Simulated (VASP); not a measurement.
Crystal: DyY2O.

```xyz
4
Lattice="3.3174 0.0000 0.0000 0.0000 3.3174 0.0000 0.0000 0.0000 6.6927" Properties=species:S:1:pos:R:3 pbc="T T T"
Y     1.6587    1.6587    1.5129
Y     1.6587    1.6587    5.1798
Dy    0.0000    0.0000    3.3464
O     0.0000    0.0000    0.0000
```

The cell was generated, and may not be a known phase.

| Property | Result |
| --- | --- |
| Program | VASP 6.6.1 |
| Task | relaxation of cell and atoms |
| Functional | PBE |
| Potentials or basis | VASP PAW PBE potentials, release 64 (Y_sv, Dy_3, O), 4f in core |
| Cutoff | 600 eV |
| k mesh | 6 × 6 × 3 |
| Occupations | gaussian, width 0.2 eV |
| Spin | no spin polarisation |

At the start: pressure 15.2 GPa; volume 18.41 Å³/atom.

Problem. Where does the relaxation end?

Solution. Over 10 steps the energy falls by 593.4 meV/atom and the volume is 22.17 Å³/atom (+20.4 %); space group P4/mmm (No. 123, to 0.1 Å) before and after.

The path:
```tsv
step	energy change (eV)	largest force (eV/Å)	pressure (GPa)	volume (Å³)
1	0.0000	3.0625	15.19	73.65
2	-1.4889	0.8297	-1.82	93.73
3	-1.5073	0.6035	-3.77	97.82
4	-2.0243	0.6591	-2.86	94.71
5	-2.3186	0.5929	-1.43	90.74
6	-2.3314	0.5579	-0.92	89.63
7	-2.3313	0.5639	-1.02	89.83
8	-2.3683	0.1598	0.92	87.16
9	-2.3683	0.1674	0.90	87.21
10	-2.3735	0.0438	-0.21	88.67
```

Final structure:
```cif
data_structure
_symmetry_space_group_name_H-M 'P 1'
_symmetry_Int_Tables_number 1
_cell_length_a 3.1982
_cell_length_b 3.1982
_cell_length_c 8.6695
_cell_angle_alpha 90.000
_cell_angle_beta 90.000
_cell_angle_gamma 90.000
_cell_volume 88.67
loop_
_atom_site_label
_atom_site_type_symbol
_atom_site_fract_x
_atom_site_fract_y
_atom_site_fract_z
_atom_site_occupancy
Y1 Y 0.50000 0.50000 0.17506 1
Y2 Y 0.50000 0.50000 0.82494 1
Dy1 Dy 0.00000 0.00000 0.50000 1
O1 O 0.00000 0.00000 0.00000 1
```

Caveat: the volume moved by over 15 % at a fixed basis, so the end points are rough; an odd number of electrons without spin polarisation forces a metal; a magnetic or distorted state may lie lower; the run has no spin polarisation; the relaxation stopped at a loose force limit of 0.08 eV/Å, so its end isn't a converged minimum.

Time and hardware: the PBE cell relaxation behind this (4 atoms in its input) took 4.8 min on one MPI rank of Intel Xeon Platinum 8488C (Sapphire Rapids). The command was `mpirun -np 1 vasp_std > vasp.out`. The host was shared with other jobs, which can slow a run.
